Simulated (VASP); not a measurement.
# Al4N5 in VASP: a series of runs, part 2 of 2

VASP 6.6.1. The steps go on from the part before.

## (4) Single point, PBE, collinear spin

Contents of INCAR:

```
SYSTEM = Al4N5
ALGO = Normal
DIPOL = 0.5 0.5 0.324
EDIFF = 1E-6
ENCUT = 520
GGA = PE
GGA_COMPAT = .FALSE.
IDIPOL = 3
ISIF = 2
ISMEAR = 0
ISPIN = 2
LASPH = .TRUE.
LCHARG = .TRUE.
LDIPOL = .TRUE.
LELF = .TRUE.
LORBIT = 11
LREAL = .FALSE.
LVACPOTAV = .TRUE.
LVHAR = .TRUE.
LWAVE = .FALSE.
MAGMOM = 0 0 0 0 0 0 0 0 3
NBANDS = 32
NELM = 200
NELMDL = -8
PREC = Accurate
SIGMA = 0.05
```

Contents of KPOINTS:

```
k-points
0
G
  9 6 1
  0 0 0
```

Contents of POSCAR:

```
Al4N5
1.0
    3.1297683445      0.0000000000      0.0000000000
    0.0000000000      5.0173032419      0.0000000000
    0.0000000000      0.0000000000     19.0620320396
Al N
4 5
Direct
    0.0000000000      0.9982714950      0.2098412169
    0.5000000000      0.4982714950      0.2572383830
    0.5000000000      0.9915197257      0.3577010219
    0.0000000000      0.4624332462      0.3868097530
    0.0000000000      0.6167285050      0.2098412169
    0.5000000000      0.1167285050      0.2572383830
    0.5000000000      0.6143669392      0.3564124135
    0.0000000000      0.1112303975      0.3967065014
    0.1666666667      0.6112303975      0.4859475477
```

Potentials or basis: VASP PAW PBE potentials, release 64 (Al, N).

Run with:

```console
> cat potpaw_PBE.64/Al/POTCAR potpaw_PBE.64/N/POTCAR > POTCAR
> mpirun -np 1 vasp_std > vasp.out
```

OUTCAR:

```text
SYSTEM = Al4N5
   EDIFF = 1E-6
   ENCUT = 520
   GGA = PE
   ISIF = 2
   ISMEAR = 0
   ISPIN = 2
   LASPH = .TRUE.
   LORBIT = 11
   LREAL = .FALSE.
   NELM = 200
   NELMDL = -8
   PREC = Accurate

 ion  position               nearest neighbor table
   1  0.000  0.998  0.210-   6 1.90   6 1.90   5 1.91   2 3.09   2 3.09   2 3.09   2 3.09   3 3.22
                             3 3.22
   2  0.500  0.498  0.257-   5 1.90   5 1.90   6 1.91   7 1.98   4 2.93   4 2.93   1 3.09   1 3.09
                             1 3.09   1 3.09   3 3.13   3 3.18
   3  0.500  0.992  0.358-   8 1.83   8 1.83   7 1.89   6 2.02   4 2.89   4 2.89   2 3.13   4 3.13
                             4 3.13   2 3.18   1 3.22   1 3.22
   4  0.000  0.462  0.387-   8 1.77   7 1.83   7 1.83   9 2.10   3 2.89   3 2.89   2 2.93   2 2.93
                             3 3.13   3 3.13
   5  0.000  0.617  0.210-   2 1.90   2 1.90   1 1.91
   6  0.500  0.117  0.257-   1 1.90   1 1.90   2 1.91   3 2.02
   7  0.500  0.614  0.356-   4 1.83   4 1.83   3 1.89   2 1.98
   8  0.000  0.111  0.397-   4 1.77   3 1.83   3 1.83
   9  0.167  0.611  0.486-   4 2.10

  LATTYP: Found a simple orthorhombic cell.
 ALAT       =     3.1297683445
 B/A-ratio  =     1.6030909287
 C/A-ratio  =     6.0905568532

  Lattice vectors:

 A1 = (   3.1297683445,   0.0000000000,   0.0000000000)
 A2 = (   0.0000000000,   5.0173032419,   0.0000000000)
 A3 = (   0.0000000000,   0.0000000000,  19.0620320396)

Analysis of symmetry for initial positions (statically):
=====================================================================
 Subroutine PRICEL returns:
 Original cell was already a primitive cell.

 Routine SETGRP: Setting up the symmetry group for a
 simple orthorhombic supercell.

 Subroutine GETGRP returns: Found  1 space group operations
 (whereof  1 operations were pure point group operations)
 out of a pool of  8 trial point group operations.

[... 1002 lines left out ...]
      1     -17.1553      1.00000
      2     -16.1127      1.00000
      3     -14.7946      1.00000
      4     -14.2586      1.00000
      5     -12.5213      1.00000
      6      -7.8839      1.00000
[... 781 lines left out ...]
     29       5.8095      0.00000
     30       6.0891      0.00000

 [... further k-points ...]

 [bands above 30 left out]

------------------------ aborting loop because EDIFF is reached ----------------------------------------

  FORCE on cell =-STRESS in cart. coord.  units (eV):
  Direction    XX          YY          ZZ          XY          YZ          ZX
  --------------------------------------------------------------------------------------
  -------------------------------------------------------------------------------------
  Total        3.0358201     -0.7120709     -2.5961958      0.0344217      0.4775934     -0.5067410
  in kB       16.2493083     -3.8113784    -13.8962072      0.1842431      2.5563312     -2.7123447
  external PRESSURE =      -0.4860924 kB  Pullay stress =       0.0000000 kB

 VOLUME and BASIS-vectors are now :
 -----------------------------------------------------------------------------
  energy-cutoff  :      520.00
  volume of cell :      299.33
      direct lattice vectors                 reciprocal lattice vectors
     3.129768344  0.000000000  0.000000000     0.319512465  0.000000000  0.000000000
     0.000000000  5.017303242  0.000000000     0.000000000  0.199310257  0.000000000
     0.000000000  0.000000000 19.062032040     0.000000000  0.000000000  0.052460304

 POSITION                                       TOTAL-FORCE (eV/Angst)
 -----------------------------------------------------------------------------------
      0.00000      5.00863      4.00000        -0.000758     -1.613309      2.300818
      1.56488      2.49998      4.90349        -0.007703      0.837112     -1.628654
      1.56488      4.97476      6.81851        -0.008202     -0.380551      0.315081
      0.00000      2.32017      7.37338         0.085153      0.778520      1.546926
      0.00000      3.09431      4.00000         0.000582      0.748055      0.643465
      1.56488      0.58566      4.90349         0.002490      0.132269     -1.169970
      1.56488      3.08247      6.79394         0.189773     -0.038360     -1.324690
      0.00000      0.55808      7.56203        -0.045978     -0.350391     -0.691364
      0.52163      3.06673      9.26315        -0.215356     -0.113346      0.008391
 -----------------------------------------------------------------------------------
    total drift:                                0.000169     -0.000514      0.000035

  FREE ENERGIE OF THE ION-ELECTRON SYSTEM (eV)
  ---------------------------------------------------
  free  energy   TOTEN  =       -58.6366850513 eV

  energy  without entropy=      -58.6366625301  energy(sigma->0) =      -58.63667379

 vacuum level on the upper side and lower side of the slab         4.631         2.752

 total charge

# of ion       s       p       d       tot
------------------------------------------
    1        0.388   0.366   0.000   0.754
    2        0.368   0.420   0.000   0.788
    3        0.371   0.437   0.000   0.808
    4        0.390   0.466   0.000   0.856
    5        1.236   2.480   0.000   3.716
    6        1.236   2.564   0.000   3.800
    7        1.236   2.626   0.000   3.862
    8        1.245   2.568   0.000   3.813
    9        1.348   1.994   0.000   3.342
--------------------------------------------------
tot          7.817  13.922   0.000  21.739

 magnetization (x)

# of ion       s       p       d       tot
------------------------------------------
    1        0.001   0.002   0.000   0.002
    2        0.000   0.004   0.000   0.004
    3        0.000   0.003   0.000   0.003
    4       -0.005   0.000   0.000  -0.005
    5        0.001   0.040   0.000   0.041
    6        0.001   0.011   0.000   0.011
    7        0.006   0.101   0.000   0.107
    8        0.012   0.151   0.000   0.163
    9        0.041   1.649   0.000   1.690
--------------------------------------------------
tot          0.056   1.961   0.000   2.017
```

OSZICAR:

```text
N       E                     dE             d eps       ncg     rms          rms(c)
DAV:   1     0.255239139403E+03    0.25524E+03   -0.14066E+04  3584   0.899E+02
DAV:   2    -0.229736215883E+02   -0.27821E+03   -0.26240E+03  5008   0.209E+02
DAV:   3    -0.697302675837E+02   -0.46757E+02   -0.46009E+02  4544   0.883E+01
[... 25 lines left out ...]
DAV:  29    -0.586366739711E+02   -0.17087E-04   -0.76501E-07  3544   0.259E-03    0.725E-04
DAV:  30    -0.586366795411E+02   -0.55700E-05   -0.17958E-07  3464   0.160E-03    0.377E-04
DAV:  31    -0.586366828272E+02   -0.32861E-05   -0.11037E-07  3272   0.136E-03    0.237E-04
DAV:  32    -0.586366845261E+02   -0.16989E-05   -0.60350E-08  3368   0.107E-03    0.164E-04
DAV:  33    -0.586366850513E+02   -0.52524E-06   -0.19488E-08  3632   0.671E-04
   1 F= -.58636685E+02 E0= -.58636674E+02  d E =-.225212E-04  mag=     3.0000
```

Run time: 23 min. Hardware: 1 thread of Oxide Virtual Turin-like, shared host; peak memory 0.65 GiB.

Results:

```yaml
Free_energy: -58.6367 eV
Largest_force: 2.810 eV/Å
Band_gap_on_the_k_mesh: 0.20 eV (least direct gap 0.25 eV)
Net_moment: 3.00 μB per cell
Site_moments: Al +0.00, -0.01 (each value once); N +0.04, +0.01, +0.11, +0.16, +1.69 μB
Valence_electrons_inside_the_program's_atomic_spheres: Al 0.75, 0.79, 0.81, 0.86; N 3.72, 3.80, 3.86, 3.81, 3.34
```

Forces on the atoms (eV/Å):
```
Al  -0.001 -1.613  2.301
Al  -0.008  0.837 -1.629
Al  -0.008 -0.381  0.315
Al   0.085  0.779  1.547
N    0.001  0.748  0.643
N    0.002  0.132 -1.170
N    0.190 -0.038 -1.325
N   -0.046 -0.350 -0.691
N   -0.215 -0.113  0.008
```

## (5) Summary

```tsv
cell	gap on the mesh (eV)	moment (μB)	largest force (eV/Å)
as given, atomic positions A	0.29	1.00	3.34
as given, atomic positions B	0.34	3.00	2.80
as given, atomic positions C	0.20	3.00	2.81
```

Alike in all rows: task single point; level PBE; potentials or basis VASP PAW PBE potentials, release 64 (Al, N); spin collinear; k mesh 9 × 6 × 1; cutoff (eV) 520; smearing gaussian 0.05 eV.

Absolute energies hang on the potentials; compare differences alone.
